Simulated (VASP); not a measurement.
Here is a VASP 6.6.1 calculation.

Contents of POSCAR:

```
Co
1.0
   -1.3651217203      1.3651217203      1.3651217203
    1.3651217203     -1.3651217203      1.3651217203
    1.3651217203      1.3651217203     -1.3651217203
Co
1
Direct
    0.0000000000      0.0000000000      0.0000000000
```

INCAR.step1

```
ALGO = Normal ; EDIFF = 1E-4
ENCUT = 520 ; GGA = PE
ISMEAR = -1 ; LASPH = T
LCHARG = F ; LREAL = F
LWAVE = T ; NBANDS = 10
NELM = 80 ; PREC = Accurate
SIGMA = 0.1
```

INCAR.step2

```
ALGO = Normal ; EDIFF = 1E-7
ENCUT = 520 ; ISIF = 2
ISMEAR = -1 ; ISTART = 1
LASPH = T ; LCHARG = F
LMIXTAU = T ; LREAL = F
LWAVE = F ; METAGGA = R2SCAN
NBANDS = 10 ; NELM = 80
PREC = Accurate ; SIGMA = 0.1
```

KPOINTS

```
k-points
0
Gamma
  18 18 18
```

Potentials or basis: VASP PAW PBE potentials, release 64 (Co).

Launch:

```console
$ cat potpaw_PBE.64/Co/POTCAR > POTCAR
$ cp INCAR.step1 INCAR
$ mpirun -np 1 vasp_std > vasp.out
$ cp INCAR.step2 INCAR
$ mpirun -np 1 vasp_std > vasp.out
```

Estimate the band gap on the k mesh.

zero (an odd number of electrons rules out a gap without spin polarisation).

Estimate the pressure.

0.2 GPa.

Caveat: the PAW data sets were made with another functional, which shifts forces and pressure a little; the run has no spin polarisation. Spin polarisation is off, so any magnetic state and its effect on volume and gap are missing.

Run time: the r2SCAN single point behind this took 45 s on one MPI rank of AMD EPYC 9R45 (Zen 5). The host was shared with other jobs.
